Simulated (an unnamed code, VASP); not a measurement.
**Two plane-wave programs on BF3**

```xyz
4
Lattice="5.8028 0.0000 0.0000 -2.9014 5.0254 0.0000 0.0000 0.0000 22.7380" Properties=species:S:1:pos:R:3 pbc="T T T"
B     0.0000    1.6751   16.3969
F    -0.5387    0.4645   16.4071
F    -0.7791    2.7469   16.4071
F     1.3178    1.8139   16.4071
```

Alike in both runs: task single point; functional PBE; dispersion D3(BJ); k mesh 4 × 4 × 1; occupations gaussian, width 0.1 eV; no spin polarisation.

```csv
,VASP,unnamed code
version,VASP 6.6.1,unnamed code
potentials or method,"VASP PAW PBE potentials, release 64 (B_h, F_h)","scalar-relativistic, plane waves, PAW"
plane-wave cutoff (eV),1010,420
valence electrons in the cell,24,24
```

The unnamed code gave:

| Item | Value |
| --- | --- |
| gap on the k mesh at the Fermi level (eV) | 8.38 |
| rms of the force components (eV/Å) | 0.062 |

What did VASP give for the same quantities?

gap on the k mesh at the Fermi level (eV): 8.38; rms of the force components (eV/Å): 0.064.

Atom by atom the forces differ by 0.003 eV/Å (rms over components).

How long it took:

|  | VASP | unnamed code |
| --- | --- | --- |
| wall time | not given | 0.59 s |
| run on | 1 core | 4 threads |
| processor | Intel Xeon Platinum 8375C (Ice Lake) | AMD EPYC 9R45 (Zen 5) |
| launch command | `mpirun -np 1 vasp_std > vasp.out` | `dft run input.yaml --threads 4 --pin off --max-ram 10240MiB --backend cpu --events-out ev --progress --plain --runs-dir out` |

Each time is that of a single run on a host shared with other jobs, which can slow it. A run may also have computed things that aren't shown. The unnamed code was a development build.
